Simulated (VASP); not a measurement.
A run of VASP 6.6.1 is set up as follows.

Contents of POSCAR:

```
MgF2
1.0
    4.5314889500      0.0000000000      0.0000000000
    0.0000000000      4.5314889500      0.0000000000
    0.0000000000      0.0000000000      2.9871050900
Mg F
2 4
Direct
    0.0000000000      0.0000000000      0.0000000000
    0.5000000000      0.5000000000      0.5000000000
    0.3029444600      0.3029444600      0.0000000000
    0.1970555400      0.8029444600      0.5000000000
    0.6970555400      0.6970555400      0.0000000000
    0.8029444600      0.1970555400      0.5000000000
```

The input INCAR.step1:

```
SYSTEM = MgF2
PREC     = Accurate       ! precision mode
ENCUT    = 580            ! plane-wave cutoff, eV
ISMEAR   = -1             ! smearing method
SIGMA    = 0.02           ! smearing width, eV
LREAL    = .False.        ! projectors in reciprocal space
LASPH    = .True.         ! aspherical terms in the spheres
NELM     = 120            ! most SCF steps
GGA      = PE             ! functional
ALGO     = Normal         ! electronic algorithm
EDIFF    = 1E-5           ! SCF threshold, eV
LWAVE    = .True.         ! write WAVECAR
LCHARG   = .False.        ! write CHGCAR
GGA_COMPAT= .False.      
IBRION   = 2              ! ionic algorithm
EDIFFG   = -0.01          ! ionic threshold
NELMIN   = 4            
NSW      = 100            ! ionic steps
KPAR     = 4
```

INCAR.step2

```
SYSTEM = MgF2
PREC     = Accurate       ! precision mode
ENCUT    = 580            ! plane-wave cutoff, eV
EDIFF    = 1E-7           ! SCF threshold, eV
ISMEAR   = -1             ! smearing method
SIGMA    = 0.02           ! smearing width, eV
LREAL    = .False.        ! projectors in reciprocal space
LASPH    = .True.         ! aspherical terms in the spheres
NELM     = 120            ! most SCF steps
ALGO     = Normal         ! electronic algorithm
ISIF     = 2              ! what is computed and relaxed
LWAVE    = .False.        ! write WAVECAR
LCHARG   = .False.        ! write CHGCAR
METAGGA  = R2SCAN         ! meta-GGA
LMIXTAU  = .True.       
IBRION   = 2              ! ionic algorithm
NSW      = 50             ! ionic steps
EDIFFG   = -0.01          ! ionic threshold
ISTART   = 1            
GGA_COMPAT= .False.      
NELMIN   = 4            
KPAR     = 4
```

KPOINTS

```
regular mesh
0
Gamma
  6 6 10
  0 0 0
```

Potentials or basis: VASP PAW PBE potentials, release 64 (Mg, F).

Command:

```console
$ cat potpaw_PBE.64/Mg/POTCAR potpaw_PBE.64/F/POTCAR > POTCAR
$ cp INCAR.step1 INCAR
$ mpirun -np 4 vasp_std > vasp.out
$ cp INCAR.step2 INCAR
$ mpirun -np 4 vasp_std > vasp.out
```

Question: Predict the band gap on the k mesh.

Answer: 8.46 eV.

Question: What does it give for the energy gained by relaxing?

Answer: 0.2 meV/atom.

Stress tensor (GPa, compression positive):
```
5.58 0.00 0.00
0.00 5.58 0.00
0.00 0.00 6.09
```

Caveat: the PAW data sets were made with another functional, which shifts forces and pressure a little. A k mesh can miss the band edges.

Run time: the r2SCAN relaxation behind this (6 atoms in its input) took 2 min on 4 MPI ranks of Intel Xeon Platinum 8488C (Sapphire Rapids). The host was shared with other jobs.
